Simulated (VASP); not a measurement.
# WSe2 in VASP: settings compared

Aim: see how the results for WSe2 move with the level of theory and the settings. Levels: PBE, r2SCAN. Tasks: single point.

Everything below comes from runs of VASP 6.6.1. Logs are shortened: lines on timing, memory, paths and dates and some standing lists are left out, and cuts for length are marked.

## Step 1: The cell of the first run

The cell holds a slab with vacuum, 3 atoms: a = 3.314 Å, b = 3.314 Å, c = 31.238 Å, α = 90.00°, β = 90.00°, γ = 120.00°.

## Step 2: Single point, PBE

Input file INCAR:

```
SYSTEM = WSe2
PREC     = Accurate       ! precision mode
ENCUT    = 520            ! plane-wave cutoff, eV
EDIFF    = 1E-7           ! SCF threshold, eV
ISMEAR   = 0              ! smearing method
SIGMA    = 0.01           ! smearing width, eV
LREAL    = .FALSE.        ! projectors in reciprocal space
LASPH    = .TRUE.         ! aspherical terms in the spheres
NELM     = 100            ! most SCF steps
ALGO     = Normal         ! electronic algorithm
ISIF     = 2              ! what is computed and relaxed
LWAVE    = .FALSE.        ! write WAVECAR
LCHARG   = .TRUE.         ! write CHGCAR
LDIPOL   = .TRUE.       
IDIPOL   = 3            
DIPOL    = 0.5 0.5 0.288
GGA      = PE             ! functional
LELF     = .TRUE.         ! ELF
LVHAR    = .TRUE.       
LVACPOTAV= .TRUE.       
NBANDS   = 20             ! bands
```

Input file KPOINTS:

```
Automatic mesh
0
G
  12 12 1
  0 0 0
```

Input file POSCAR:

```
WSe2
1.0
    3.3144224108      0.0000000000      0.0000000000
   -1.6572112054      2.8703740066      0.0000000000
    0.0000000000      0.0000000000     31.2377754424
W Se
1 2
Direct
    0.3333333333      0.6666666667      0.2881127056
    0.6666666667      0.3333333333      0.3412818173
    0.6666666667      0.3333333333      0.2349435939
```

Potentials or basis: VASP PAW PBE potentials, release 64 (W_sv, Se).

The run is started by

```
> cat potpaw_PBE.64/W_sv/POTCAR potpaw_PBE.64/Se/POTCAR > POTCAR
> mpirun -np 1 vasp_std > vasp.out
```

OUTCAR:

```text
SYSTEM = WSe2
   PREC = Accurate
   ENCUT = 520
   EDIFF = 1E-7
   ISMEAR = 0
   LREAL = .FALSE.
   LASPH = .TRUE.
   NELM = 100
   ISIF = 2
   GGA = PE

 ion  position               nearest neighbor table
   1  0.333  0.667  0.288-   2 2.53   3 2.53   2 2.53   3 2.53   2 2.53   3 2.53
   2  0.667  0.333  0.341-   1 2.53   1 2.53   1 2.53
   3  0.667  0.333  0.235-   1 2.53   1 2.53   1 2.53

  LATTYP: Found a hexagonal cell.
 ALAT       =     3.3144224108
 C/A-ratio  =     9.4248021437

  Lattice vectors:

 A1 = (   3.3144224108,   0.0000000000,   0.0000000000)
 A2 = (  -1.6572112054,   2.8703740066,   0.0000000000)
 A3 = (   0.0000000000,   0.0000000000,  31.2377754424)

Analysis of symmetry for initial positions (statically):
=====================================================================
 Subroutine PRICEL returns:
 Original cell was already a primitive cell.

 Routine SETGRP: Setting up the symmetry group for a
 hexagonal supercell.

 Subroutine GETGRP returns: Found 12 space group operations
 (whereof  6 operations were pure point group operations)
 out of a pool of 24 trial point group operations.

The static configuration has the point symmetry C_3v.
 The point group associated with its full space group is D_3h.

Analysis of symmetry for dynamics (positions and initial velocities):
=====================================================================
 Subroutine PRICEL returns:
 Original cell was already a primitive cell.

 Routine SETGRP: Setting up the symmetry group for a
 hexagonal supercell.

 Subroutine GETGRP returns: Found 12 space group operations
 (whereof  6 operations were pure point group operations)
 out of a pool of 24 trial point group operations.

The dynamic configuration has the point symmetry C_3v.
 The point group associated with its full space group is D_3h.

 Subroutine INISYM returns: Found 12 space group operations
 (whereof  6 operations are pure point group operations),
 and found     1 'primitive' translations

----------------------------------------------------------------------------------------

                                     Primitive cell

  volume of cell :     297.1847

  direct lattice vectors                    reciprocal lattice vectors
     3.314422411  0.000000000  0.000000000     0.301711694  0.174193328  0.000000000
    -1.657211205  2.870374007  0.000000000     0.000000000  0.348386655  0.000000000
     0.000000000  0.000000000 31.237775442     0.000000000  0.000000000  0.032012523

  length of vectors
     3.314422411  3.314422411 31.237775442     0.348386655  0.348386655  0.032012523

  position of ions in fractional coordinates (direct lattice)
     0.333333333  0.666666667  0.288112706
     0.666666667  0.333333333  0.341281817
     0.666666667  0.333333333  0.234943594

  ion indices of the primitive-cell ions
   primitive index   ion index
                 1           1
                 2           2
                 3           3

----------------------------------------------------------------------------------------

 KPOINTS: Automatic mesh

Automatic generation of k-mesh.
 Grid dimensions read from file:
 generate k-points for:   12   12    1

 Generating k-lattice:

  Cartesian coordinates                     Fractional coordinates (reciprocal lattice)
     0.025142641  0.014516111  0.000000000     0.083333333  0.000000000  0.000000000
     0.000000000  0.029032221  0.000000000     0.000000000  0.083333333  0.000000000
     0.000000000  0.000000000  0.032012523     0.000000000  0.000000000  1.000000000

  Length of vectors
     0.029032221  0.029032221  0.032012523

  Shift w.r.t. Gamma in fractional coordinates (k-lattice)
     0.000000000  0.000000000  0.000000000

 Subroutine IBZKPT returns following result:
 ===========================================

 Found     19 irreducible k-points:

 Following reciprocal coordinates:
            Coordinates               Weight
  0.000000  0.000000  0.000000      1.000000
  0.083333  0.000000  0.000000      6.000000
  0.166667 -0.000000  0.000000      6.000000
  0.250000  0.000000  0.000000      6.000000
  0.333333  0.000000  0.000000      6.000000
  0.416667 -0.000000  0.000000      6.000000
[... 11 lines left out ...]
  0.333333  0.250000  0.000000     12.000000
  0.333333  0.333333  0.000000      2.000000
   k-points           NKPTS =     19   k-points in BZ     NKDIM =     19   number of bands    NBANDS=     20
   number of dos      NEDOS =    301   number of ions     NIONS =      3
   total plane-waves  NPLWV = 188160
   dimension x,y,z NGX =    28 NGY =   28 NGZ =  240
   dimension x,y,z NGXF=    56 NGYF=   56 NGZF=  480
   ions per type =               1   2
   NGX,Y,Z   is equivalent  to a cutoff of  14.04, 14.04, 12.77 a.u.
   NGXF,Y,Z  is equivalent  to a cutoff of  28.09, 28.09, 25.55 a.u.
 SYSTEM =  WSe2
   PREC   = accura    normal or accurate (medium, high low for compatibility)
   ISTART =      0    job   : 0-new  1-cont  2-samecut
   ICHARG =      2    charge: 1-file 2-atom 10-const
   ISPIN  =      1    spin polarized calculation?
   LNONCOLLINEAR =      F non collinear calculations
   LSORBIT =      F    spin-orbit coupling
   LASPH  =      T    aspherical Exc in radial PAW
   ENCUT  =  520.0 eV  38.22 Ry    6.18 a.u.   6.16  6.16 58.08*2*pi/ulx,y,z
   NELM   =    100;   NELMIN=  2; NELMDL= -5     # of ELM steps
   EDIFF  = 0.1E-06   stopping-criterion for ELM
   LREAL  =      F    real-space projection
   EDIFFG = 0.1E-05   stopping-criterion for IOM
   NSW    =      0    number of steps for IOM
   IBRION =     -1    ionic relax: 0-MD 1-quasi-New 2-CG
   NFREE  =      0    steps in history (QN), initial steepest desc. (CG)
   ISIF   =      2    stress and relaxation
   ISYM   =      2    0-nonsym 1-usesym 2-fastsym
   POTIM  = 0.5000    time-step for ionic-motion
   TEBEG  =    0.0;   TEEND  =   0.0 temperature during run
   PSTRESS=    0.0 pullay stress
   NELECT =      26.0000    total number of electrons
   NUPDOWN=      -1.0000    fix difference up-down
   EMIN   =  10.00;   EMAX   =-10.00  energy-range for DOS
   EFERMI =   0.00;   METHOD = LEGACY
   ISMEAR =     0;   SIGMA  =   0.01  broadening in eV -4-tet -1-fermi 0-gaus
   EFERMI_NEDOS =   21; number of points for ismear=-14 and -15
   IALGO  =     38    algorithm
   IMIX   =      4    mixing-type and parameters
     AMIX     =   0.40;   BMIX     =  1.00
     AMIX_MAG =   1.60;   BMIX_MAG =  1.00
  volume/ion in A,a.u.               =      99.06       668.50
  Fermi-wavevector in a.u.,A,eV,Ry     =   0.726759  1.373376  7.186308  0.528179
  Thomas-Fermi vector in A             =   1.817813
   LORBIT       =      0    0 simple, 1 ext, 2 COOP (PROOUT), +10 PAW based schemes
   GGA     = PE    functional components
   LHFCALC =     F    Hartree Fock is set to
   AEXX    =    0.0000 exact exchange contribution
   IVDW    =     0    specifies the selected vdW correction
   LEPSILON=     F    determine dielectric tensor
   LRPA    =     F    only Hartree local field effects (RPA)
 non-spin polarized calculation
 Gauss-broadening in eV      SIGMA  =   0.01
  energy-cutoff  :      520.00
  volume of cell :      297.18
 maximum number of plane-waves:      8036
 NGX is ok and might be reduce to    28
   NGX = 13   NGY = 13   NGZ =117

 dipolmoment           0.000000      0.000000     -0.000001 electrons x Angstroem

 number of electron      26.0000000 magnetization

 dipolmoment           0.000000      0.000000      0.000000 electrons x Angstroem

 Free energy of the ion-electron system (eV)
  ---------------------------------------------------
  ext. energy  EPLUGINS =         0.00000000
  ---------------------------------------------------
  free energy    TOTEN  =       -21.61465998 eV

  energy without entropy =      -21.61465998  energy(sigma->0) =      -21.61465998

 E-fermi :  -2.7104     XC(G=0):  -2.5628

 val. band max:       -2.8564254041   @ k =   0.3333   0.3333   0.0000
 cond. band min:      -1.3267541668   @ k =   0.3333   0.3333   0.0000
 fundamental gap:      1.5296712373
 Fermi energy:        -2.7103763819

 k-point     1 :       0.0000    0.0000    0.0000
  band No.  band energies     occupation
      1     -76.8989      2.00000
      2     -41.1287      2.00000
      3     -41.0273      2.00000
      4     -41.0273      2.00000
      5     -17.6148      2.00000
      6     -16.3170      2.00000
[... 12 lines left out ...]
     19       1.8968      0.00000
     20       2.2630      0.00000

 k-point     2 :       0.0833    0.0000    0.0000
  band No.  band energies     occupation
      1     -76.8983      2.00000
      2     -41.1259      2.00000
      3     -41.0420      2.00000
      4     -41.0308      2.00000
      5     -17.5127      2.00000
      6     -16.2673      2.00000
[... 12 lines left out ...]
     19       2.0337      0.00000
     20       2.4312      0.00000

 k-point     3 :       0.1667   -0.0000    0.0000
  band No.  band energies     occupation
      1     -76.8966      2.00000
      2     -41.1183      2.00000
      3     -41.0817      2.00000
      4     -41.0401      2.00000
      5     -17.2204      2.00000
      6     -16.1255      2.00000
[... 12 lines left out ...]
     19       2.4190      0.00000
     20       2.8304      0.00000

 k-point     4 :       0.2500    0.0000    0.0000
  band No.  band energies     occupation
      1     -76.8943      2.00000
      2     -41.1355      2.00000
      3     -41.1078      2.00000
      4     -41.0529      2.00000
      5     -16.7817      2.00000
      6     -15.9150      2.00000
[... 314 lines left out ...]
 k-point    18 :       0.3333    0.2500    0.0000
  band No.  band energies     occupation
      1     -76.8888      2.00000
      2     -41.2049      2.00000
      3     -41.1400      2.00000
      4     -41.0831      2.00000
      5     -15.4784      2.00000
      6     -15.2942      2.00000
[... 12 lines left out ...]
     19       4.2265      0.00000
     20       5.5321      0.00000

 k-point    19 :       0.3333    0.3333    0.0000
  band No.  band energies     occupation
      1     -76.8885      2.00000
      2     -41.1885      2.00000
      3     -41.1653      2.00000
      4     -41.0817      2.00000
      5     -15.3937      2.00000
      6     -15.2502      2.00000
[... 12 lines left out ...]
     19       3.5549      0.00000
     20       5.8162      0.00000

------------------------ aborting loop because EDIFF is reached ----------------------------------------

  FORCE on cell =-STRESS in cart. coord.  units (eV):
  Direction    XX          YY          ZZ          XY          YZ          ZX
  --------------------------------------------------------------------------------------
  -------------------------------------------------------------------------------------
  Total        0.6706877      0.6706877      1.2747259      0.0000000      0.0000000     -0.0000000
  in kB        3.6158008      3.6158008      6.8722817      0.0000000      0.0000000     -0.0000000
  external PRESSURE =       4.7012944 kB  Pullay stress =       0.0000000 kB

 VOLUME and BASIS-vectors are now :
 -----------------------------------------------------------------------------
  energy-cutoff  :      520.00
  volume of cell :      297.18
      direct lattice vectors                 reciprocal lattice vectors
     3.314422411  0.000000000  0.000000000     0.301711694  0.174193328  0.000000000
    -1.657211205  2.870374007  0.000000000     0.000000000  0.348386655  0.000000000
     0.000000000  0.000000000 31.237775442     0.000000000  0.000000000  0.032012523

 POSITION                                       TOTAL-FORCE (eV/Angst)
 -----------------------------------------------------------------------------------
     -0.00000      1.91358      9.00000        -0.000000      0.000000      0.000000
      1.65721      0.95679     10.66088         0.000000     -0.000000      0.387085
      1.65721      0.95679      7.33912         0.000000      0.000000     -0.387085
 -----------------------------------------------------------------------------------
    total drift:                                0.000000     -0.000000      0.000022

  FREE ENERGIE OF THE ION-ELECTRON SYSTEM (eV)
  ---------------------------------------------------
  free  energy   TOTEN  =       -21.6146599801 eV

  energy  without entropy=      -21.6146599801  energy(sigma->0) =      -21.61465998

 vacuum level on the upper side and lower side of the slab         2.266         2.266
```

It took 3.5 min on 1 thread of Intel Xeon Platinum 8259CL at 2.50GHz (Skylake/Cascade Lake), shared host; peak memory 0.49 GiB.

What came out:

```
Free energy            : -21.6147 eV
Largest force          : 0.387 eV/Å
Band gap on the k mesh : 1.53 eV
```

Forces in eV/Å, atoms in the order of the input:
```
W    0.000  0.000  0.000
Se   0.000  0.000  0.387
Se   0.000  0.000 -0.387
```

Caveat: spin-orbit coupling is left out, which moves the levels of the heavy elements.

## Step 3: Single point, r2SCAN

POSCAR is that of step 2.

Input file INCAR.step1:

```
PREC     = Accurate       # precision mode
ENCUT    = 520            # plane-wave cutoff, eV
ISMEAR   = 0              # smearing method
SIGMA    = 0.01           # smearing width, eV
LREAL    = False          # projectors in reciprocal space
LASPH    = True           # aspherical terms in the spheres
NELM     = 100            # most SCF steps
LDIPOL   = True         
IDIPOL   = 3            
DIPOL    = 0.5 0.5 0.288
NBANDS   = 20             # bands
GGA      = PE             # functional
ALGO     = Normal         # electronic algorithm
EDIFF    = 1E-4           # SCF threshold, eV
LWAVE    = True           # write WAVECAR
LCHARG   = False          # write CHGCAR
```

Input file INCAR.step2:

```
PREC     = Accurate       # precision mode
ENCUT    = 520            # plane-wave cutoff, eV
EDIFF    = 1E-6           # SCF threshold, eV
ISMEAR   = 0              # smearing method
SIGMA    = 0.01           # smearing width, eV
LREAL    = False          # projectors in reciprocal space
LASPH    = True           # aspherical terms in the spheres
NELM     = 100            # most SCF steps
ALGO     = Normal         # electronic algorithm
ISIF     = 2              # what is computed and relaxed
LWAVE    = False          # write WAVECAR
LCHARG   = False          # write CHGCAR
LDIPOL   = True         
IDIPOL   = 3            
DIPOL    = 0.5 0.5 0.288
METAGGA  = R2SCAN         # meta-GGA
LMIXTAU  = True         
NBANDS   = 20             # bands
ISTART   = 1
```

Input file KPOINTS:

```
regular mesh
0
Gamma
  12 12 1
```

Potentials or basis: VASP PAW PBE potentials, release 64 (W_sv, Se).

The run is started by

```
> cat potpaw_PBE.64/W_sv/POTCAR potpaw_PBE.64/Se/POTCAR > POTCAR
> cp INCAR.step1 INCAR
> mpirun -np 1 vasp_std > vasp.out
> cp INCAR.step2 INCAR
> mpirun -np 1 vasp_std > vasp.out
```

OUTCAR:

```text
PREC = Accurate
   ENCUT = 520
   EDIFF = 1E-6
   ISMEAR = 0
   LREAL = False
   LASPH = True
   NELM = 100
   ISIF = 2
   METAGGA = R2SCAN
   ISTART = 1

 ion  position               nearest neighbor table
   1  0.333  0.667  0.288-   2 2.53   3 2.53   2 2.53   3 2.53   2 2.53   3 2.53
   2  0.667  0.333  0.341-   1 2.53   1 2.53   1 2.53
   3  0.667  0.333  0.235-   1 2.53   1 2.53   1 2.53

  LATTYP: Found a hexagonal cell.
 ALAT       =     3.3144224108
 C/A-ratio  =     9.4248021437

[... 632 lines left out ...]
  Direction    XX          YY          ZZ          XY          YZ          ZX
  --------------------------------------------------------------------------------------
  -------------------------------------------------------------------------------------
  Total        0.1144824      0.1144824      0.1375064      0.0000000      0.0000000      0.0000000
  in kB        0.6171957      0.6171957      0.7413222      0.0000000      0.0000000      0.0000000
  external PRESSURE =       0.6585712 kB  Pullay stress =       0.0000000 kB

 VOLUME and BASIS-vectors are now :
 -----------------------------------------------------------------------------
  energy-cutoff  :      520.00
  volume of cell :      297.18
      direct lattice vectors                 reciprocal lattice vectors
     3.314422411  0.000000000  0.000000000     0.301711694  0.174193328  0.000000000
    -1.657211205  2.870374007  0.000000000     0.000000000  0.348386655  0.000000000
     0.000000000  0.000000000 31.237775442     0.000000000  0.000000000  0.032012523

 POSITION                                       TOTAL-FORCE (eV/Angst)
 -----------------------------------------------------------------------------------
     -0.00000      1.91358      9.00000        -0.000000      0.000000     -0.000000
      1.65721      0.95679     10.66088         0.000000     -0.000000      0.045060
      1.65721      0.95679      7.33912         0.000000     -0.000000     -0.045060
 -----------------------------------------------------------------------------------
    total drift:                                0.000000     -0.000000      0.000055

  FREE ENERGIE OF THE ION-ELECTRON SYSTEM (eV)
  ---------------------------------------------------
  free  energy   TOTEN  =       -81.7507634500 eV

  energy  without entropy=      -81.7507634500  energy(sigma->0) =      -81.75076345

 vacuum level on the upper side and lower side of the slab         2.265         2.266
```

OUTCAR.step1:

```text
PREC = Accurate
   ENCUT = 520
   ISMEAR = 0
   LREAL = False
   LASPH = True
   NELM = 100
   GGA = PE
   EDIFF = 1E-4

 ion  position               nearest neighbor table
[... 660 lines left out ...]
      1.65721      0.95679      7.33912        -0.000000      0.000000     -0.387085
 -----------------------------------------------------------------------------------
    total drift:                                0.000000     -0.000000     -0.002001

  FREE ENERGIE OF THE ION-ELECTRON SYSTEM (eV)
  ---------------------------------------------------
  free  energy   TOTEN  =       -21.6141669183 eV

  energy  without entropy=      -21.6141669183  energy(sigma->0) =      -21.61416692

 vacuum level on the upper side and lower side of the slab         1.837         1.859
```

Wall time 11 min (1 thread of Intel Xeon Platinum 8259CL at 2.50GHz (Skylake/Cascade Lake), shared host); peak memory 0.54 GiB.

What came out:

```
Free energy            : -81.7508 eV
Largest force          : 0.045 eV/Å
Band gap on the k mesh : 1.64 eV
```

Forces in eV/Å, atoms in the order of the input:
```
W    0.000  0.000  0.000
Se   0.000  0.000  0.045
Se   0.000  0.000 -0.045
```

Caveat: the PAW data sets were made with another functional, which shifts forces and pressure a little; spin-orbit coupling is left out, which moves the levels of the heavy elements.
